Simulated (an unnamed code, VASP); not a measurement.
HPb in VASP and in the unnamed code

```
Pb H
1.0
     4.91182    0.00000    0.00000
    -2.45591    4.25376    0.00000
     0.00000    0.00000   20.42180
Pb H
2 2
Direct
  0.33333 0.66667 0.47994
  0.66667 0.33333 0.52006
  0.33333 0.66667 0.39174
  0.66667 0.33333 0.60826
```

Alike in both runs: task single point; functional PBEsol; k mesh 12 × 12 × 1; occupations fermi-dirac, width 0.05 eV; non-collinear spin, spin-orbit coupling.

```csv
,VASP,unnamed code
version,VASP 6.6.1,unnamed code
potentials or method,"VASP PAW PBE potentials, release 64 (Pb_d, H)","PAW with the unnamed code's default frozen-core files, fully relativistic files with spin-orbit coupling"
plane-wave cutoff (eV),520,420
valence electrons in the cell,30,30
```

```tsv
	VASP	unnamed code	unnamed code less VASP
rms of the force components (eV/Å)	0.029	0.039	+0.0106
net moment per atom (μB)	0.00	0.00	0.000
```

VASP's potentials were made for PBE, not for PBEsol. Atom by atom the forces differ by 0.011 eV/Å (rms over components).

How long it took:

|  | VASP | unnamed code |
| --- | --- | --- |
| wall time | not given | 95 s |
| run on | 1 core | 2 threads |
| processor | Intel Xeon Platinum 8488C (Sapphire Rapids) | Arm Neoverse V2 |
| launch command | `mpirun -np 1 vasp_ncl > vasp.out` | `dft run input.yaml --threads 2 --pin off --max-ram 5120MiB --backend cpu --events-out ev --progress --plain --runs-dir out` |

Each run was timed once on a host shared with other jobs, which can slow it. A run may also have computed things that aren't shown. The unnamed code was a development build. These times show the scale of the cost.
